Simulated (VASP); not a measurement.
# Si7Ge in VASP: notebook

Runs on Si7Ge. Level: PBEsol. Tasks: single point, relaxation of cell and atoms.

Everything below comes from runs of VASP 6.6.1. Logs are shortened: lines on timing, memory, paths and dates and some standing lists are left out, and cuts for length are marked.

## Step 1: The cell of the first run

It takes space group P-42m (No. 111, tetragonal). Conventional cell: a = 5.350 Å, b = 5.350 Å, c = 5.525 Å, α = 90.00°, β = 90.00°, γ = 90.00°. Within 3.1 Å of Si (site symmetry m) lie 3 Si at 2.33 Å and 1 Ge at 2.37 Å. Si (site symmetry 222) has 4 Si at 2.33 Å within 3.1 Å. Within 3.1 Å of Si (site symmetry -42m) lie 4 Si at 2.33 Å. Within 3.1 Å of Ge (site symmetry -42m) lie 4 Si at 2.37 Å.

## Step 2: Single point, PBEsol (biaxial strain in the a-b plane: -2.0 %)

File INCAR:

```
PREC     = Accurate       # precision mode
ENCUT    = 520            # plane-wave cutoff, eV
EDIFF    = 1E-7           # SCF threshold, eV
ISMEAR   = 0              # smearing method
SIGMA    = 0.01           # smearing width, eV
LREAL    = False          # projectors in reciprocal space
LASPH    = True           # aspherical terms in the spheres
NELM     = 100            # most SCF steps
ALGO     = Normal         # electronic algorithm
ISIF     = 2              # what is computed and relaxed
LWAVE    = False          # write WAVECAR
LCHARG   = True           # write CHGCAR
GGA      = PS             # functional
LELF     = True           # ELF
LVHAR    = True         
NBANDS   = 31             # bands
```

File KPOINTS:

```
regular mesh
0
Gamma
  8 8 8
```

File POSCAR:

```
Si7Ge
1.0
    5.3499932770      0.0000000000      0.0000000000
    0.0000000000      5.3499932770      0.0000000000
    0.0000000000      0.0000000000      5.5246869351
Si Ge
7 1
Direct
    0.2525976816      0.2525976816      0.2525976816
    0.0000000000      0.5000000000      0.5000000000
    0.5000000000      0.5000000000      0.0000000000
    0.5000000000      0.0000000000      0.5000000000
    0.7474023184      0.2525976816      0.7474023184
    0.7474023184      0.7474023184      0.2525976816
    0.2525976816      0.7474023184      0.7474023184
    0.0000000000      0.0000000000      0.0000000000
```

Potentials or basis: VASP PAW PBE potentials, release 64 (Si, Ge_d).

Command:

```
> cat potpaw_PBE.64/Si/POTCAR potpaw_PBE.64/Ge_d/POTCAR > POTCAR
> mpirun -np 1 vasp_std > vasp.out
```

OUTCAR:

```text
PREC = Accurate
   ENCUT = 520
   EDIFF = 1E-7
   ISMEAR = 0
   LREAL = False
   LASPH = True
   NELM = 100
   ISIF = 2
   GGA = PS

 ion  position               nearest neighbor table
   1  0.253  0.253  0.253-   2 2.33   4 2.33   3 2.33   8 2.37
   2  0.000  0.500  0.500-   1 2.33   5 2.33   6 2.33   7 2.33
   3  0.500  0.500  0.000-   1 2.33   5 2.33   6 2.33   7 2.33
   4  0.500  0.000  0.500-   1 2.33   5 2.33   6 2.33   7 2.33
   5  0.747  0.253  0.747-   2 2.33   4 2.33   3 2.33   8 2.37
   6  0.747  0.747  0.253-   2 2.33   4 2.33   3 2.33   8 2.37
   7  0.253  0.747  0.747-   2 2.33   4 2.33   3 2.33   8 2.37
   8  0.000  0.000  0.000-   1 2.37   5 2.37   6 2.37   7 2.37

  LATTYP: Found a simple tetragonal cell.
 ALAT       =     5.3499932770
 C/A-ratio  =     1.0326530612

  Lattice vectors:

 A1 = (   5.3499932770,   0.0000000000,   0.0000000000)
 A2 = (   0.0000000000,   5.3499932770,   0.0000000000)
 A3 = (   0.0000000000,   0.0000000000,   5.5246869351)

Analysis of symmetry for initial positions (statically):
=====================================================================
 Subroutine PRICEL returns:
 Original cell was already a primitive cell.

 Routine SETGRP: Setting up the symmetry group for a
 simple tetragonal supercell.

 Subroutine GETGRP returns: Found  8 space group operations
 (whereof  8 operations were pure point group operations)
 out of a pool of 16 trial point group operations.

The static configuration has the point symmetry D_2d.

Analysis of symmetry for dynamics (positions and initial velocities):
=====================================================================
 Subroutine PRICEL returns:
 Original cell was already a primitive cell.

 Routine SETGRP: Setting up the symmetry group for a
 simple tetragonal supercell.

 Subroutine GETGRP returns: Found  8 space group operations
 (whereof  8 operations were pure point group operations)
 out of a pool of 16 trial point group operations.

The dynamic configuration has the point symmetry D_2d.

 Subroutine INISYM returns: Found  8 space group operations
 (whereof  8 operations are pure point group operations),
 and found     1 'primitive' translations

----------------------------------------------------------------------------------------

                                     Primitive cell

  volume of cell :     158.1300

  direct lattice vectors                    reciprocal lattice vectors
     5.349993277  0.000000000  0.000000000     0.186916123  0.000000000  0.000000000
     0.000000000  5.349993277  0.000000000     0.000000000  0.186916123  0.000000000
     0.000000000  0.000000000  5.524686935     0.000000000  0.000000000  0.181005732

  length of vectors
     5.349993277  5.349993277  5.524686935     0.186916123  0.186916123  0.181005732

  position of ions in fractional coordinates (direct lattice)
     0.252597682  0.252597682  0.252597682
     0.000000000  0.500000000  0.500000000
     0.500000000  0.500000000  0.000000000
     0.500000000  0.000000000  0.500000000
     0.747402318  0.252597682  0.747402318
     0.747402318  0.747402318  0.252597682
     0.252597682  0.747402318  0.747402318
     0.000000000  0.000000000  0.000000000

  ion indices of the primitive-cell ions
   primitive index   ion index
                 1           1
                 2           2
                 3           3
                 4           4
                 5           5
                 6           6
                 7           7
                 8           8

----------------------------------------------------------------------------------------

 KPOINTS: regular mesh

Automatic generation of k-mesh.
 Grid dimensions read from file:
 generate k-points for:    8    8    8

 Generating k-lattice:

  Cartesian coordinates                     Fractional coordinates (reciprocal lattice)
     0.023364515  0.000000000  0.000000000     0.125000000  0.000000000  0.000000000
     0.000000000  0.023364515  0.000000000     0.000000000  0.125000000  0.000000000
     0.000000000  0.000000000  0.022625716     0.000000000  0.000000000  0.125000000

  Length of vectors
     0.023364515  0.023364515  0.022625716

  Shift w.r.t. Gamma in fractional coordinates (k-lattice)
     0.000000000  0.000000000  0.000000000

 Subroutine IBZKPT returns following result:
 ===========================================

 Found     75 irreducible k-points:

 Following reciprocal coordinates:
            Coordinates               Weight
  0.000000  0.000000  0.000000      1.000000
  0.125000  0.000000  0.000000      4.000000
  0.250000  0.000000  0.000000      4.000000
  0.375000  0.000000  0.000000      4.000000
  0.500000  0.000000  0.000000      2.000000
  0.125000  0.125000  0.000000      4.000000
[... 16 lines left out ...]
  0.375000  0.125000  0.125000     16.000000
  0.500000  0.125000  0.125000      8.000000
 [... further k-points ...]
   k-points           NKPTS =     75   k-points in BZ     NKDIM =     75   number of bands    NBANDS=     31
   number of dos      NEDOS =    301   number of ions     NIONS =      8
   total plane-waves  NPLWV =  67200
   dimension x,y,z NGX =    40 NGY =   40 NGZ =   42
   dimension x,y,z NGXF=    80 NGYF=   80 NGZF=   84
   ions per type =               7   1
   NGX,Y,Z   is equivalent  to a cutoff of  12.43, 12.43, 12.64 a.u.
   NGXF,Y,Z  is equivalent  to a cutoff of  24.86, 24.86, 25.28 a.u.
 SYSTEM =  unknown system
   PREC   = accura    normal or accurate (medium, high low for compatibility)
   ISTART =      0    job   : 0-new  1-cont  2-samecut
   ICHARG =      2    charge: 1-file 2-atom 10-const
   ISPIN  =      1    spin polarized calculation?
   LNONCOLLINEAR =      F non collinear calculations
   LSORBIT =      F    spin-orbit coupling
   LASPH  =      T    aspherical Exc in radial PAW
   ENCUT  =  520.0 eV  38.22 Ry    6.18 a.u.   9.95  9.95 10.27*2*pi/ulx,y,z
   NELM   =    100;   NELMIN=  2; NELMDL= -5     # of ELM steps
   EDIFF  = 0.1E-06   stopping-criterion for ELM
   LREAL  =      F    real-space projection
   EDIFFG = 0.1E-05   stopping-criterion for IOM
   NSW    =      0    number of steps for IOM
   IBRION =     -1    ionic relax: 0-MD 1-quasi-New 2-CG
   NFREE  =      0    steps in history (QN), initial steepest desc. (CG)
   ISIF   =      2    stress and relaxation
   ISYM   =      2    0-nonsym 1-usesym 2-fastsym
   POTIM  = 0.5000    time-step for ionic-motion
   TEBEG  =    0.0;   TEEND  =   0.0 temperature during run
   PSTRESS=    0.0 pullay stress
   NELECT =      42.0000    total number of electrons
   NUPDOWN=      -1.0000    fix difference up-down
   EMIN   =  10.00;   EMAX   =-10.00  energy-range for DOS
   EFERMI =   0.00;   METHOD = LEGACY
   ISMEAR =     0;   SIGMA  =   0.01  broadening in eV -4-tet -1-fermi 0-gaus
   EFERMI_NEDOS =   21; number of points for ismear=-14 and -15
   IALGO  =     38    algorithm
   IMIX   =      4    mixing-type and parameters
     AMIX     =   0.40;   BMIX     =  1.00
     AMIX_MAG =   1.60;   BMIX_MAG =  1.00
  volume/ion in A,a.u.               =      19.77       133.39
  Fermi-wavevector in a.u.,A,eV,Ry     =   1.052333  1.988621 15.067158  1.107405
  Thomas-Fermi vector in A             =   2.187412
   LORBIT       =      0    0 simple, 1 ext, 2 COOP (PROOUT), +10 PAW based schemes
   GGA     = PS    functional components
   LHFCALC =     F    Hartree Fock is set to
   AEXX    =    0.0000 exact exchange contribution
   IVDW    =     0    specifies the selected vdW correction
   LEPSILON=     F    determine dielectric tensor
   LRPA    =     F    only Hartree local field effects (RPA)
 non-spin polarized calculation
 Gauss-broadening in eV      SIGMA  =   0.01
  energy-cutoff  :      520.00
  volume of cell :      158.13
 maximum number of plane-waves:      4296
 NGX is ok and might be reduce to    40

 number of electron      41.9999991 magnetization

 Free energy of the ion-electron system (eV)
  ---------------------------------------------------
  ext. energy  EPLUGINS =         0.00000000
  ---------------------------------------------------
  free energy    TOTEN  =       -45.05623700 eV

  energy without entropy =      -45.05623700  energy(sigma->0) =      -45.05623700

 E-fermi :   6.0665     XC(G=0):  -9.7527

 val. band max:        6.0185072385   @ k =   0.0000   0.0000   0.0000
 cond. band min:       6.1351693249   @ k =   0.0000   0.0000   0.0000
 fundamental gap:      0.1166620864
 Fermi energy:         6.0664903941

 k-point     1 :       0.0000    0.0000    0.0000
  band No.  band energies     occupation
      1     -18.1848      2.00000
      2     -18.1847      2.00000
      3     -18.1847      2.00000
      4     -18.1574      2.00000
      5     -18.1548      2.00000
      6      -6.3575      2.00000
[... 23 lines left out ...]
     30       8.5751      0.00000
     31       9.1547      0.00000

 k-point     2 :       0.1250    0.0000    0.0000
  band No.  band energies     occupation
      1     -18.1848      2.00000
      2     -18.1847      2.00000
      3     -18.1847      2.00000
      4     -18.1574      2.00000
      5     -18.1548      2.00000
      6      -6.2869      2.00000
[... 23 lines left out ...]
     30       8.9685      0.00000
     31       9.5804      0.00000

 k-point     3 :       0.2500    0.0000    0.0000
  band No.  band energies     occupation
      1     -18.1849      2.00000
      2     -18.1847      2.00000
      3     -18.1847      2.00000
      4     -18.1574      2.00000
      5     -18.1548      2.00000
      6      -6.0762      2.00000
[... 703 lines left out ...]
     30      10.5378      0.00000
     31      10.7287      0.00000

 k-point    24 :       0.5000    0.1250    0.1250
  band No.  band energies     occupation
      1     -18.1849      2.00000
      2     -18.1848      2.00000
      3     -18.1847      2.00000
      4     -18.1573      2.00000
      5     -18.1547      2.00000
      6      -5.2170      2.00000
[... 23 lines left out ...]
     30      10.7760      0.00000
     31      10.8867      0.00000

 [... further k-points ...]

------------------------ aborting loop because EDIFF is reached ----------------------------------------

  FORCE on cell =-STRESS in cart. coord.  units (eV):
  Direction    XX          YY          ZZ          XY          YZ          ZX
  --------------------------------------------------------------------------------------
  -------------------------------------------------------------------------------------
  Total        3.7754369      3.7754369      0.6927881      0.0000000     -0.0000000      0.0000000
  in kB       38.2528369     38.2528369      7.0193490      0.0000000     -0.0000000      0.0000000
  external PRESSURE =      27.8416743 kB  Pullay stress =       0.0000000 kB

 VOLUME and BASIS-vectors are now :
 -----------------------------------------------------------------------------
  energy-cutoff  :      520.00
  volume of cell :      158.13
      direct lattice vectors                 reciprocal lattice vectors
     5.349993277  0.000000000  0.000000000     0.186916123  0.000000000  0.000000000
     0.000000000  5.349993277  0.000000000     0.000000000  0.186916123  0.000000000
     0.000000000  0.000000000  5.524686935     0.000000000  0.000000000  0.181005732

 POSITION                                       TOTAL-FORCE (eV/Angst)
 -----------------------------------------------------------------------------------
      1.35140      1.35140      1.39552        -0.000679     -0.000679     -0.016365
      0.00000      2.67500      2.76234         0.000000      0.000000      0.000000
      2.67500      2.67500      0.00000         0.000000     -0.000000      0.000000
      2.67500      0.00000      2.76234        -0.000000      0.000000      0.000000
      3.99860      1.35140      4.12916         0.000679     -0.000679      0.016365
      3.99860      3.99860      1.39552         0.000679      0.000679     -0.016365
      1.35140      3.99860      4.12916        -0.000679      0.000679      0.016365
      0.00000      0.00000      0.00000         0.000000      0.000000      0.000000
 -----------------------------------------------------------------------------------
    total drift:                                0.000000      0.000000     -0.000000

  FREE ENERGIE OF THE ION-ELECTRON SYSTEM (eV)
  ---------------------------------------------------
  free  energy   TOTEN  =       -45.0562370025 eV

  energy  without entropy=      -45.0562370025  energy(sigma->0) =      -45.05623700
```

Wall time 8.2 min (1 thread of Intel Xeon 8259CL, shared host); peak memory 0.45 GiB.

What came out:

```
Free energy            : -45.0562 eV
Pressure               : 2.8 GPa
Largest force          : 0.016 eV/Å
Band gap on the k mesh : 0.12 eV
```

Forces on the atoms (eV/Å):
```
Si  -0.001 -0.001 -0.016
Si   0.000  0.000  0.000
Si   0.000  0.000  0.000
Si   0.000  0.000  0.000
Si   0.001 -0.001  0.016
Si   0.001  0.001 -0.016
Si  -0.001  0.001  0.016
Ge   0.000  0.000  0.000
```

Caveat: the cell differs from its parent crystal (biaxial strain in the a-b plane: -2.0 %); the PAW data sets were made with another functional, which shifts forces and pressure a little.

[end of part 1 of 2]
